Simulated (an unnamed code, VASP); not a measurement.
# GaSb: VASP beside the unnamed code

```
Ga Sb
1.0
    -1.49093    2.43469    2.72484
     1.49093   -2.43469    2.72484
     1.49093    2.43469   -2.72484
Ga Sb
1 1
Cartesian
  0.0000 0.0000 0.0000
  0.0000 0.0000 2.7248
```

Change from the starting cell: volume 19.782 Å^3 an atom, stretch along a over the lengths across it, relative to the relaxed cell 0.9736.

Alike in both runs: task single point; functional LDA; k mesh 18 × 18 × 18; occupations gaussian, width 0.15 eV; no spin polarisation.

|  | VASP | unnamed code |
| --- | --- | --- |
| version | VASP 6.6.1 | unnamed code |
| potentials or method | VASP PAW LDA potentials, release 64 (Ga_d, Sb), cutoff 520 eV | scalar-relativistic, plane waves, PAW |
| valence electrons in the cell | 18 | 28 |

The unnamed code gave:

| Property | Result |
| --- | --- |
| gap on the k mesh at the Fermi level (eV) | none |
| pressure (GPa) | 9.7 |
| traceless stress, the component that is largest in VASP (GPa) | -2.31 |

Which values does VASP return?

gap on the k mesh at the Fermi level (eV): none; pressure (GPa): 10.0; traceless stress, the component that is largest in VASP (GPa): -2.38.

LDA's correlation is that of Perdew and Zunger in VASP and of Perdew and Wang (1992) in the unnamed code. A gap of «none» marks a metal or a gap that the smearing closes. VASP's potentials hold 18 valence electrons a cell and the unnamed code's 28, so a difference there can come from the potentials and not from the codes.

Spin-orbit coupling is off throughout.

Time and hardware:

|  | VASP | unnamed code |
| --- | --- | --- |
| wall time | not given | 42 s |
| run on | 1 core | 2 threads |
| processor | Intel Xeon 6975P-C (Granite Rapids) | Arm Neoverse N1 |
| launch command | `mpirun -np 1 vasp_std > vasp.out` | `dft run input.yaml --threads 2 --pin off --max-ram 4096MiB --backend cpu --events-out ev --progress --plain --runs-dir out` |

Each time is that of a single run on a shared host, so it is rough. A run may also have computed things that aren't shown. The unnamed code was a development build. These times show the scale of the cost.
